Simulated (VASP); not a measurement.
Here is a VASP 6.6.1 calculation.

Contents of INCAR:

```
  ALGO = Normal
  EDIFF = 1E-6
  ENCUT = 1340
  GGA = PE
  GGA_COMPAT = F
  ISIF = 2
  ISMEAR = 0
  LASPH = T
  LCHARG = F
  LREAL = F
  LWAVE = F
  NBANDS = 26
  NELM = 120
  PREC = Accurate
  SIGMA = 0.019000000000000003
```

KPOINTS

```
k-points
0
Gamma
  9 9 5
```

The input POSCAR:

```
ZnO
1.0
    3.2493080000      0.0000000000      0.0000000000
   -1.6246540000      2.8139832727      0.0000000000
    0.0000000000      0.0000000000      5.2057090000
Zn O
2 2
Direct
    0.6666666667      0.3333333333      0.0000000000
    0.3333333333      0.6666666667      0.5000000000
    0.3333333333      0.6666666667      0.8790100000
    0.6666666667      0.3333333333      0.3790100000
```

Potentials or basis: VASP PAW PBE potentials, release 64 (Zn, O_h).

Command:

```console
$ cat potpaw_PBE.64/Zn/POTCAR potpaw_PBE.64/O_h/POTCAR > POTCAR
$ mpirun -np 1 vasp_std > vasp.out
```

Problem. Estimate the largest force.

Solution. 0.074 eV/Å.

Problem. Predict the pressure.

Solution. 5.8 GPa.

Problem. Predict the band gap on the k mesh.

Solution. 0.79 eV.

Stress tensor (GPa, compression positive):
```
5.24 0.00 0.00
0.00 5.24 0.00
0.00 0.00 6.99
```

Caveat: the cell stands under pressure; semilocal functionals underestimate gaps, and a narrow one can read as zero.

Time and hardware: the PBE single point behind this (4 atoms in its input) took 2.2 min of wall time on one MPI rank of AMD EPYC 7R13 (Zen 3). The host was shared, so the time is rough.
